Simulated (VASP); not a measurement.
Write the native input for VASP 6.6.1 that does the following.

```yaml
Task: single point
Functional: PBE
Potentials_or_basis: VASP PAW PBE potentials, release 64 (Fe, S)
Cutoff: 520 eV
k_mesh: 6 × 6 × 8
Occupations: gaussian, width 0.05 eV
Spin: no spin polarisation
Dipole_correction: no
k_mesh_for_the_DOS: 9 × 9 × 12
Occupations_for_the_DOS: tetrahedron
Further_INCAR_settings: ALGO = Normal; EDIFF = 1e-06
```

The system is FeS2.

```xyz
6
Lattice="4.4389 0.0000 0.0000 0.0000 5.4098 0.0000 0.0000 0.0000 3.3893" Properties=species:S:1:pos:R:3 pbc="T T T"
Fe    0.0000    0.0000    0.0000
Fe    2.2195    2.7049    1.6947
S     0.9156    2.0297    0.0000
S     1.3038    4.7346    1.6947
S     3.5233    3.3801    0.0000
S     3.1351    0.6752    1.6947
```

These files were run (other wordings do the same):

POSCAR

```
FeS2
1.0
    4.4389104557      0.0000000000      0.0000000000
    0.0000000000      5.4098055692      0.0000000000
    0.0000000000      0.0000000000      3.3893387632
Fe S
2 4
Direct
    0.0000000000      0.0000000000      0.0000000000
    0.5000000000      0.5000000000      0.5000000000
    0.2062737973      0.3751853355      0.0000000000
    0.2937262027      0.8751853355      0.5000000000
    0.7937262027      0.6248146645      0.0000000000
    0.7062737973      0.1248146645      0.5000000000
```

INCAR.step1

```
PREC = Accurate
ENCUT = 520
EDIFF = 1E-6
ISMEAR = 0
SIGMA = 0.05
LREAL = False
LASPH = True
NELM = 120
ALGO = Normal
ISIF = 2
LWAVE = False
LCHARG = True
LMAXMIX = 4
GGA = PE
NBANDS = 29
GGA_COMPAT = False
NEDOS = 2001
LORBIT = 11
```

KPOINTS.step1

```
regular mesh
0
Gamma
  6 6 8
```

INCAR.step2

```
PREC = Accurate
ENCUT = 520
EDIFF = 1E-6
ISMEAR = -5
SIGMA = 0.05
LREAL = False
LASPH = True
NELM = 120
ALGO = Normal
ISIF = 2
LWAVE = False
LCHARG = False
LMAXMIX = 4
GGA = PE
LORBIT = 10
NEDOS = 1001
ICHARG = 11
GGA_COMPAT = False
```

KPOINTS.step2

```
regular mesh
0
Gamma
  9 9 12
```

Potentials or basis: VASP PAW PBE potentials, release 64 (Fe, S).

The run is started by

```console
$ cat potpaw_PBE.64/Fe/POTCAR potpaw_PBE.64/S/POTCAR > POTCAR
$ cp INCAR.step1 INCAR
$ cp KPOINTS.step1 KPOINTS
$ mpirun -np 1 vasp_std > vasp.out
$ cp INCAR.step2 INCAR
$ cp KPOINTS.step2 KPOINTS
$ mpirun -np 1 vasp_std > vasp.out
```

It gave:

```
Valence electrons inside the program's atomic spheres : Fe 7.61; S 3.64
```

Run time: 9.3 min on 1 thread of Oxide Virtual Turin-like Processor, with other jobs on the host, peak memory 0.36 GiB.
